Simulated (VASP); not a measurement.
Set up this calculation in VASP 6.6.1, as the native input.

- Task: single point
- Functional: PBE
- Potentials or basis: VASP PAW PBE potentials, release 64 (Zr_sv, O)
- Cutoff: 600 eV
- k mesh: 10 × 10 × 10
- Occupations: gaussian, width 0.05 eV
- Spin: no spin polarisation
- Dipole correction: no
- Further INCAR settings: ALGO = Normal; EDIFF = 1e-06; NBANDS = 19

The structure of ZrO2 lies in POSCAR:

```
ZrO2
1.0
    0.0000000000      2.5350000000      2.5350000000
    2.5350000000      0.0000000000      2.5350000000
    2.5350000000      2.5350000000      0.0000000000
Zr O
1 2
Direct
    0.0000000000      0.0000000000      0.0000000000
    0.2823667904      0.2494646024      0.2349812385
    0.7500000000      0.7500000000      0.7500000000
```

One way to write it, as run:

INCAR

```
PREC = Accurate ; ENCUT = 600
EDIFF = 1E-6 ; ISMEAR = 0
SIGMA = 0.05 ; LREAL = False
LASPH = True ; NELM = 120
ALGO = Normal ; ISIF = 2
LWAVE = False ; LCHARG = False
GGA = PE ; NBANDS = 19
GGA_COMPAT = False
```

KPOINTS

```
Automatic mesh
0
Gamma
  10 10 10
```

Potentials or basis: VASP PAW PBE potentials, release 64 (Zr_sv, O).

Command:

```bash
$ cat potpaw_PBE.64/Zr_sv/POTCAR potpaw_PBE.64/O/POTCAR > POTCAR
$ mpirun -np 1 vasp_std > vasp.out
```

Results of the run:

```json
{"Pressure": "7.8 GPa", "Largest force": "1.233 eV/Å", "Band gap on the k mesh": "3.39 eV, indirect (least direct gap 3.83 eV)"}
```

Caveat: forces of over 1 eV/Å act on the atoms, so gaps and moduli don't describe the material at rest.

It took 6.2 min on 1 thread of Intel Xeon 6975P-C (shared host), peak memory 0.46 GiB.
